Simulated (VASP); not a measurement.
BaHgI4: relaxation of cell and atoms with PBE

BaHgI4:

```
Ba Hg I
1.0
     7.07457    0.00000    0.00000
    -3.53729    6.12676    0.00000
     0.00000    0.00000    5.73782
Ba Hg I
1 1 4
Direct
  0.00000 0.00000 0.00000
  0.33333 0.66667 0.00000
  0.66667 0.33333 0.00000
  0.00385 0.50192 0.50000
  0.49808 0.50192 0.50000
  0.49808 0.99615 0.50000
```

The cell was generated, and may not be a known phase.

| Property | Result |
| --- | --- |
| Program | VASP 6.6.1 |
| Task | relaxation of cell and atoms |
| Functional | PBE |
| Potentials or basis | VASP PAW PBE potentials, release 64 (Ba_sv, Hg, I) |
| Cutoff | 500 eV |
| k mesh | 2 × 2 × 2 |
| Occupations | gaussian, width 0.15 eV |
| Spin | no spin polarisation |
| Dipole correction | no |
| Further INCAR settings | ALGO = Normal; EDIFF = 1e-07; IBRION = 2; EDIFFG = -0.08; NSW = 36; ISIF = 3 |

```yaml
Relaxed_volume: 45.28 Å³/atom
Relaxed_cell: a = 6.581 Å, b = 6.581 Å, c = 7.244 Å, α = 90.00°, β = 90.00°, γ = 120.00°
Space_group_after_relaxing_to_0.1_Å: P-6m2 (No. 187)
Energy_gained_by_relaxing: 253.7 meV/atom
Ionic_steps: 10
Pressure_after_relaxing: 0.0 GPa
Largest_force_after_relaxing: 0.024 eV/Å
Band_gap_on_the_k_mesh: zero (bands 25 and 26 overlap by 0.18 eV)
```

Forces in eV/Å, atoms in the order of the input:
```
Ba   0.000  0.000  0.000
Hg   0.000  0.000  0.000
I    0.000  0.000  0.000
I    0.021  0.012  0.000
I   -0.021  0.012  0.000
I    0.000 -0.024  0.000
```

Step by step:
| step | energy change (eV) | largest force (eV/Å) | pressure (GPa) | volume (Å³) |
| --- | --- | --- | --- | --- |
| 1 | 0.0000 | 0.0093 | 1.05 | 248.70 |
| 2 | -0.4890 | 0.0009 | 0.09 | 258.28 |
| 3 | -1.0595 | 0.0119 | -0.88 | 271.28 |
| 4 | -1.4360 | 0.2206 | -1.08 | 294.45 |
| 5 | -1.4359 | 0.2084 | -1.11 | 292.96 |
| 6 | -1.4643 | 0.0808 | 0.48 | 273.12 |
| 7 | -1.4978 | 0.1612 | -0.25 | 281.56 |
| 8 | -1.5149 | 0.0171 | -0.14 | 276.99 |
| 9 | -1.5184 | 0.1328 | -0.05 | 274.06 |
| 10 | -1.5221 | 0.0240 | 0.00 | 271.65 |

Final structure:
```
Ba Hg I
1.0
     6.58062    0.00000    0.00000
    -3.29031    5.69898    0.00000
     0.00000    0.00000    7.24354
Ba Hg I
1 1 4
Direct
  0.00000 0.00000 0.00000
  0.33333 0.66667 0.00000
  0.66667 0.33333 0.00000
  0.00040 0.50020 0.50000
  0.49980 0.50020 0.50000
  0.49980 0.99960 0.50000
```

Levels at points of the mesh, in eV from the Fermi level:
| k point | band 21 | band 22 | band 23 | band 24 | band 25 | band 26 | band 27 | band 28 |
| --- | --- | --- | --- | --- | --- | --- | --- | --- |
| (0.00, 0.00, 0.00) | -2.50 | -2.50 | -2.37 | -0.56 | 0.23 | 0.23 | 0.43 | 0.71 |
| (0.50, 0.00, 0.00) | -3.06 | -2.92 | -2.80 | -2.58 | -1.92 | 0.05 | 0.40 | 0.56 |
| (0.00, 0.00, 0.50) | -3.14 | -2.23 | -2.23 | -0.56 | 0.20 | 0.20 | 0.72 | 0.72 |
| (0.50, 0.00, 0.50) | -3.03 | -2.82 | -2.81 | -2.72 | -2.27 | 0.05 | 0.44 | 0.61 |

Wall time 6.6 min on 1 thread of Intel Xeon 8481C (shared host), peak memory 0.37 GiB.

Caveat: the k points lie up to 0.55 Å⁻¹ apart in the final cell; a cell axis changed by over 15 % at a fixed basis, so the end point is rough; spin-orbit coupling is left out, which moves the levels of the heavy elements.
